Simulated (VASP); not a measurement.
## LaAgS2: single point with PBEsol

Crystal: LaAgS2.

```
Ag S La
1.0
     3.92512    0.00000    0.00000
     0.00000    3.92512    0.00000
     0.00000    0.00000   11.62002
Ag S La
2 4 2
Direct
  0.50000 0.00000 0.88391
  0.00000 0.50000 0.11609
  0.50000 0.00000 0.11186
  0.00000 0.50000 0.39508
  0.50000 0.00000 0.60492
  0.00000 0.50000 0.88814
  0.50000 0.00000 0.34129
  0.00000 0.50000 0.65871
```

```
Program             : VASP 6.6.1
Task                : single point
Functional          : PBEsol
Potentials or basis : VASP PAW PBE potentials, release 64 (Ag_sv_GW, S, La)
Cutoff              : 630 eV
k mesh              : 6 × 6 × 2
Occupations         : fermi-dirac, width 0.03 eV
Spin                : no spin polarisation
```

| Item | Value |
| --- | --- |
| Pressure | -0.1 GPa |
| Largest force | 0.010 eV/Å |
| Band gap on the k mesh | zero (bands 42 and 43 overlap by 1.19 eV) |

Forces on the atoms (eV/Å):
```
Ag   0.000  0.000 -0.010
Ag   0.000  0.000  0.010
S    0.000  0.000 -0.001
S    0.000  0.000 -0.002
S    0.000  0.000  0.002
S    0.000  0.000  0.001
La   0.000  0.000  0.002
La   0.000  0.000 -0.002
```

Stress tensor (GPa, compression positive):
```
-0.10  0.00  0.00
 0.00 -0.10  0.00
 0.00  0.00  0.01
```

Levels at points of the mesh, in eV from the Fermi level:
```tsv
k point	band 38	band 39	band 40	band 41	band 42	band 43	band 44	band 45	band 46	band 47
(0.00, 0.00, 0.00)	-2.02	-2.02	-1.41	-1.34	-1.34	-0.85	-0.33	0.79	1.43	2.27
(0.50, 0.00, 0.00)	-2.26	-1.17	-1.17	0.33	0.33	1.88	1.88	2.18	2.18	2.33
(0.50, 0.50, 0.00)	-2.57	-2.16	-2.16	-1.90	-1.90	1.39	1.39	1.71	1.71	2.43
(0.00, 0.00, 0.50)	-2.00	-2.00	-1.43	-1.33	-1.33	-0.85	-0.33	1.33	1.61	2.27
(0.50, 0.00, 0.50)	-2.59	-0.62	-0.62	0.34	0.34	1.81	1.81	2.17	2.17	2.21
(0.50, 0.50, 0.50)	-2.42	-2.27	-2.27	-1.82	-1.82	1.70	1.70	1.74	1.74	2.42
```

Wall time 14 min on 1 thread of Intel(R) Xeon(R) Platinum 8259CL CPU @ 2.50GHz (Skylake/Cascade Lake) (shared host), peak memory 0.48 GiB.

Caveat: the PAW data sets were made with another functional, which shifts forces and pressure a little; spin-orbit coupling is left out, which moves the levels of the heavy elements.
